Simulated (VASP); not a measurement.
# KBr (I4/mmm) in VASP: single point with PBE

Aim: the single point of KBr with PBE.

Program: VASP 6.6.1. These are calculated values, not measurements. Logs are shortened: lines on timing, memory, paths and dates and some standing lists are left out, and cuts for length are marked.

### Step 1. The cell of the first run

The structure is tetragonal, space group I4/mmm (No. 139). The conventional cell has a = 4.740 Å, b = 4.740 Å, c = 7.099 Å, α = 90.00°, β = 90.00°, γ = 90.00°. K (site symmetry 4/mmm) has 6 Br at 3.35 to 3.55 Å within 4.4 Å. Br (site symmetry 4/mmm) has 6 K at 3.35 to 3.55 Å within 4.4 Å.

### Step 2. Single point, PBE (strained)

File INCAR:

```
SYSTEM = KBr
ALGO = Normal
EDIFF = 1E-6
ENCUT = 500
GGA = PE
GGA_COMPAT = .FALSE.
ISIF = 2
ISMEAR = 0
LASPH = .TRUE.
LCHARG = .FALSE.
LREAL = .FALSE.
LWAVE = .FALSE.
NBANDS = 15
NELM = 120
PREC = Accurate
SIGMA = 0.02
```

File KPOINTS:

```
k-points
0
G
  6 6 6
  0 0 0
```

File POSCAR:

```
KBr
1.0
    0.0000000000      3.5492820750      3.3517320750
    3.3517320750      0.0000000000      3.3517320750
    3.3517320750      3.5492820750      0.0000000000
K Br
1 1
Direct
    0.0000000000      0.0000000000      0.0000000000
    0.5000000000      0.5000000000      0.5000000000
```

Potentials or basis: VASP PAW PBE potentials, release 64 (K_sv, Br).

Started as:

```console
$ cat potpaw_PBE.64/K_sv/POTCAR potpaw_PBE.64/Br/POTCAR > POTCAR
$ mpirun -np 1 vasp_std > vasp.out
```

OUTCAR:

```text
SYSTEM = KBr
   EDIFF = 1E-6
   ENCUT = 500
   GGA = PE
   ISIF = 2
   ISMEAR = 0
   LASPH = .TRUE.
   LREAL = .FALSE.
   NELM = 120
   PREC = Accurate

 ion  position               nearest neighbor table
   1  0.000  0.000  0.000-
   2  0.500  0.500  0.500-

  LATTYP: Found a body centered tetragonal cell.
 ALAT       =     4.7400649579
 C/A-ratio  =     1.4975668505

  Lattice vectors:

 A1 = (   0.0000000000,  -3.5492820750,   3.3517320750)
 A2 = (   0.0000000000,  -3.5492820750,  -3.3517320750)
 A3 = (   3.3517320750,   3.5492820750,   0.0000000000)

Analysis of symmetry for initial positions (statically):
=====================================================================
 Subroutine PRICEL returns:
 Original cell was already a primitive cell.

 Routine SETGRP: Setting up the symmetry group for a
 body centered tetragonal supercell.

 Subroutine GETGRP returns: Found 16 space group operations
 (whereof 16 operations were pure point group operations)
 out of a pool of 16 trial point group operations.

The static configuration has the point symmetry D_4h.

Analysis of symmetry for dynamics (positions and initial velocities):
=====================================================================
 Subroutine PRICEL returns:
 Original cell was already a primitive cell.

 Routine SETGRP: Setting up the symmetry group for a
 body centered tetragonal supercell.

 Subroutine GETGRP returns: Found 16 space group operations
 (whereof 16 operations were pure point group operations)
 out of a pool of 16 trial point group operations.

The dynamic configuration has the point symmetry D_4h.

 Subroutine INISYM returns: Found 16 space group operations
 (whereof 16 operations are pure point group operations),
 and found     1 'primitive' translations

----------------------------------------------------------------------------------------

                                     Primitive cell

  volume of cell :      79.7460

  direct lattice vectors                    reciprocal lattice vectors
     0.000000000  3.549282075  3.351732075    -0.149176601  0.140873560  0.149176601
     3.351732075  0.000000000  3.351732075     0.149176601 -0.140873560  0.149176601
     3.351732075  3.549282075  0.000000000     0.149176601  0.140873560 -0.149176601

  length of vectors
     4.881752877  4.740064958  4.881752877     0.253678294  0.253678294  0.253678294

  position of ions in fractional coordinates (direct lattice)
     0.000000000  0.000000000  0.000000000
     0.500000000  0.500000000  0.500000000

  ion indices of the primitive-cell ions
   primitive index   ion index
                 1           1
                 2           2

----------------------------------------------------------------------------------------

 KPOINTS: k-points

Automatic generation of k-mesh.
 Grid dimensions read from file:
 generate k-points for:    6    6    6

 Generating k-lattice:

  Cartesian coordinates                     Fractional coordinates (reciprocal lattice)
    -0.024862767  0.023478927  0.024862767     0.166666667  0.000000000  0.000000000
     0.024862767 -0.023478927  0.024862767    -0.000000000  0.166666667 -0.000000000
     0.024862767  0.023478927 -0.024862767     0.000000000  0.000000000  0.166666667

  Length of vectors
     0.042279716  0.042279716  0.042279716

  Shift w.r.t. Gamma in fractional coordinates (k-lattice)
     0.000000000  0.000000000  0.000000000

 Subroutine IBZKPT returns following result:
 ===========================================

 Found     30 irreducible k-points:

 Following reciprocal coordinates:
            Coordinates               Weight
  0.000000  0.000000  0.000000      1.000000
  0.166667  0.000000  0.000000      8.000000
  0.333333  0.000000  0.000000      8.000000
  0.500000  0.000000  0.000000      4.000000
  0.166667  0.166667  0.000000      4.000000
  0.333333  0.166667  0.000000     16.000000
[... 16 lines left out ...]
  0.333333 -0.333333  0.166667     16.000000
  0.500000 -0.333333  0.166667      4.000000
 [... further k-points ...]
   k-points           NKPTS =     30   k-points in BZ     NKDIM =     30   number of bands    NBANDS=     15
   number of dos      NEDOS =    301   number of ions     NIONS =      2
   total plane-waves  NPLWV =  46656
   dimension x,y,z NGX =    36 NGY =   36 NGZ =   36
   dimension x,y,z NGXF=    72 NGYF=   72 NGZF=   72
   ions per type =               1   1
   NGX,Y,Z   is equivalent  to a cutoff of  12.26, 12.63, 12.26 a.u.
   NGXF,Y,Z  is equivalent  to a cutoff of  24.52, 25.25, 24.52 a.u.
 SYSTEM =  KBr
   PREC   = accura    normal or accurate (medium, high low for compatibility)
   ISTART =      0    job   : 0-new  1-cont  2-samecut
   ICHARG =      2    charge: 1-file 2-atom 10-const
   ISPIN  =      1    spin polarized calculation?
   LNONCOLLINEAR =      F non collinear calculations
   LSORBIT =      F    spin-orbit coupling
   LASPH  =      T    aspherical Exc in radial PAW
   ENCUT  =  500.0 eV  36.75 Ry    6.06 a.u.   8.90  8.64  8.90*2*pi/ulx,y,z
   NELM   =    120;   NELMIN=  2; NELMDL= -5     # of ELM steps
   EDIFF  = 0.1E-05   stopping-criterion for ELM
   LREAL  =      F    real-space projection
[... 7 lines left out ...]
   TEBEG  =    0.0;   TEEND  =   0.0 temperature during run
   PSTRESS=    0.0 pullay stress
   NELECT =      16.0000    total number of electrons
   NUPDOWN=      -1.0000    fix difference up-down
   EMIN   =  10.00;   EMAX   =-10.00  energy-range for DOS
   EFERMI =   0.00;   METHOD = LEGACY
   ISMEAR =     0;   SIGMA  =   0.02  broadening in eV -4-tet -1-fermi 0-gaus
   EFERMI_NEDOS =   21; number of points for ismear=-14 and -15
   IALGO  =     38    algorithm
   IMIX   =      4    mixing-type and parameters
     AMIX     =   0.40;   BMIX     =  1.00
     AMIX_MAG =   1.60;   BMIX_MAG =  1.00
  volume/ion in A,a.u.               =      39.87       269.08
  Fermi-wavevector in a.u.,A,eV,Ry     =   0.958396  1.811106 12.497270  0.918523
  Thomas-Fermi vector in A             =   2.087500
   LORBIT       =      0    0 simple, 1 ext, 2 COOP (PROOUT), +10 PAW based schemes
   GGA     = PE    functional components
   LHFCALC =     F    Hartree Fock is set to
   AEXX    =    0.0000 exact exchange contribution
   IVDW    =     0    specifies the selected vdW correction
   LEPSILON=     F    determine dielectric tensor
   LRPA    =     F    only Hartree local field effects (RPA)
 non-spin polarized calculation
 Gauss-broadening in eV      SIGMA  =   0.02
  energy-cutoff  :      500.00
  volume of cell :       79.75
 maximum number of plane-waves:      2060
   NGX = 17   NGY = 17   NGZ = 17

 number of electron      16.0000003 magnetization

 Free energy of the ion-electron system (eV)
  ---------------------------------------------------
  ext. energy  EPLUGINS =         0.00000000
  ---------------------------------------------------
  free energy    TOTEN  =        -6.20590867 eV

  energy without entropy =       -6.20590867  energy(sigma->0) =       -6.20590867

 E-fermi :  -2.0092     XC(G=0):  -6.9608

 val. band max:       -2.1197447242   @ k =   0.0000   0.0000   0.0000
 cond. band min:       2.0490268543   @ k =   0.0000   0.0000   0.0000
 fundamental gap:      4.1687715785
 Fermi energy:        -2.0092302631

 k-point     1 :       0.0000    0.0000    0.0000
  band No.  band energies     occupation
      1     -30.1301      2.00000
      2     -14.3026      2.00000
      3     -13.6086      2.00000
      4     -13.5970      2.00000
      5     -13.5970      2.00000
      6      -2.1244      2.00000
      7      -2.1197      2.00000
      8      -2.1197      2.00000
      9       2.0490      0.00000
     10       5.2383      0.00000
     11       5.5552      0.00000
     12       5.5552      0.00000
     13       6.0989      0.00000
     14       6.3187      0.00000
     15       9.2149      0.00000

 k-point     2 :       0.1667    0.0000    0.0000
  band No.  band energies     occupation
      1     -30.1293      2.00000
      2     -14.3541      2.00000
      3     -13.6091      2.00000
      4     -13.5970      2.00000
      5     -13.5340      2.00000
      6      -2.4266      2.00000
      7      -2.1918      2.00000
      8      -2.1884      2.00000
      9       2.6393      0.00000
     10       5.2671      0.00000
     11       5.6644      0.00000
     12       5.8380      0.00000
     13       6.3954      0.00000
     14       6.6313      0.00000
     15       9.9600      0.00000

 k-point     3 :       0.3333    0.0000    0.0000
  band No.  band energies     occupation
      1     -30.1277      2.00000
      2     -14.4381      2.00000
      3     -13.6132      2.00000
      4     -13.5971      2.00000
      5     -13.4234      2.00000
      6      -2.9114      2.00000
      7      -2.3219      2.00000
      8      -2.3191      2.00000
      9       3.7503      0.00000
     10       5.3588      0.00000
     11       6.4306      0.00000
     12       6.5996      0.00000
     13       7.1447      0.00000
     14       7.4237      0.00000
     15       8.7082      0.00000

 k-point     4 :       0.5000    0.0000    0.0000
  band No.  band energies     occupation
      1     -30.1269      2.00000
      2     -14.4740      2.00000
      3     -13.6153      2.00000
      4     -13.5971      2.00000
      5     -13.3740      2.00000
      6      -3.1155      2.00000
      7      -2.3837      2.00000
      8      -2.3814      2.00000
      9       4.2412      0.00000
     10       5.6931      0.00000
     11       7.3412      0.00000
     12       7.3815      0.00000
     13       7.4194      0.00000
     14       7.8623      0.00000
     15       8.0365      0.00000
[... 307 lines left out ...]
 k-point    22 :      -0.3333    0.5000    0.1667
  band No.  band energies     occupation
      1     -30.1257      2.00000
      2     -14.2650      2.00000
      3     -13.6501      2.00000
      4     -13.6355      2.00000
      5     -13.5810      2.00000
      6      -2.7285      2.00000
      7      -2.5317      2.00000
      8      -2.4618      2.00000
      9       4.3976      0.00000
     10       5.3996      0.00000
     11       5.8050      0.00000
     12       6.7733      0.00000
     13       7.4905      0.00000
     14       8.4387      0.00000
     15       8.7059      0.00000

 k-point    23 :       0.3333   -0.3333    0.1667
  band No.  band energies     occupation
      1     -30.1263      2.00000
      2     -14.3784      2.00000
      3     -13.6371      2.00000
      4     -13.6207      2.00000
      5     -13.4603      2.00000
      6      -2.8300      2.00000
      7      -2.5673      2.00000
      8      -2.4569      2.00000
      9       4.9239      0.00000
     10       5.3270      0.00000
     11       5.9778      0.00000
     12       6.6641      0.00000
     13       7.8191      0.00000
     14       8.2241      0.00000
     15       8.5333      0.00000

 k-point    24 :       0.5000   -0.3333    0.1667
  band No.  band energies     occupation
      1     -30.1259      2.00000
      2     -14.3148      2.00000
      3     -13.6470      2.00000
      4     -13.6371      2.00000
      5     -13.5187      2.00000
      6      -2.7148      2.00000
      7      -2.5635      2.00000
      8      -2.5093      2.00000
      9       4.4536      0.00000
     10       5.3774      0.00000
     11       6.0236      0.00000
     12       6.7235      0.00000
     13       7.7373      0.00000
     14       8.1518      0.00000
     15       8.7527      0.00000

 [... further k-points ...]
[... 5 lines left out ...]
  --------------------------------------------------------------------------------------
  -------------------------------------------------------------------------------------
  Total       -0.1155178     -0.5757176     -0.1155178      0.0000000     -0.0000000      0.0000000
  in kB       -2.3208681    -11.5667399     -2.3208681      0.0000000     -0.0000000      0.0000000
  external PRESSURE =      -5.4028254 kB  Pullay stress =       0.0000000 kB

 VOLUME and BASIS-vectors are now :
 -----------------------------------------------------------------------------
  energy-cutoff  :      500.00
  volume of cell :       79.75
      direct lattice vectors                 reciprocal lattice vectors
     0.000000000  3.549282075  3.351732075    -0.149176601  0.140873560  0.149176601
     3.351732075  0.000000000  3.351732075     0.149176601 -0.140873560  0.149176601
     3.351732075  3.549282075  0.000000000     0.149176601  0.140873560 -0.149176601

 POSITION                                       TOTAL-FORCE (eV/Angst)
 -----------------------------------------------------------------------------------
      0.00000      0.00000      0.00000         0.000000      0.000000     -0.000000
      3.35173      3.54928      3.35173        -0.000000      0.000000      0.000000
 -----------------------------------------------------------------------------------
    total drift:                                0.000000      0.000000      0.000000

  FREE ENERGIE OF THE ION-ELECTRON SYSTEM (eV)
  ---------------------------------------------------
  free  energy   TOTEN  =        -6.2059086676 eV

  energy  without entropy=       -6.2059086676  energy(sigma->0) =       -6.20590867
```

Wall time 53 s (1 thread of Intel Xeon 8259CL, shared host); peak memory 0.21 GiB.

Results:

```yaml
Free_energy: -6.2059 eV
Pressure: -0.5 GPa
Band_gap_on_the_k_mesh: 4.17 eV
```

Caveat: the cell differs from its parent crystal (strained).
